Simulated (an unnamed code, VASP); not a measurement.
InP: VASP beside the unnamed code

```
CELL_PARAMETERS angstrom
0.00000 3.19912 2.66682
2.66682 0.00000 2.66682
2.66682 3.19912 0.00000
ATOMIC_POSITIONS crystal
In 0.00000 0.00000 0.00000
P 0.75000 0.75000 0.75000
```

Alike in both runs: task single point; functional LDA; k mesh 12 × 12 × 12; occupations gaussian, width 0.05 eV; no spin polarisation.

|  | VASP | unnamed code |
| --- | --- | --- |
| version | VASP 6.6.1 | unnamed code |
| potentials or method | VASP PAW LDA potentials, release 64 (In_d, P), cutoff 520 eV | scalar-relativistic, plane waves, PAW |
| valence electrons in the cell | 18 | 18 |

The unnamed code gave:

| Quantity | Value |
| --- | --- |
| gap on the k mesh at the Fermi level (eV) | 0.41 |
| least direct gap on the mesh (eV) | 0.41 |
| pressure (GPa) | 6.1 |
| traceless stress, the component that is largest in VASP (GPa) | -7.23 |

Q: Which values does VASP return?

A: gap on the k mesh at the Fermi level (eV): 0.45; least direct gap on the mesh (eV): 0.45; pressure (GPa): 6.1; traceless stress, the component that is largest in VASP (GPa): -7.22.

LDA's correlation is that of Perdew and Zunger in VASP and of Perdew and Wang (1992) in the unnamed code.

How long it took:

|  | VASP | unnamed code |
| --- | --- | --- |
| wall time | not given | 5.7 s |
| run on | 1 core | 1 thread |
| processor | Intel Xeon Platinum 8259CL (Skylake/Cascade Lake) | Intel Xeon 6975P-C (Granite Rapids) |
| launch command | `mpirun -np 1 vasp_std > vasp.out` | `dft run input.yaml --threads 1 --pin off --max-ram 2048MiB --backend cpu --events-out ev --progress --plain --runs-dir out` |

Each time is that of a single run on a shared host, so it is rough. A run may also have computed things that aren't shown. The unnamed code was a development build. These times show the scale of the cost.
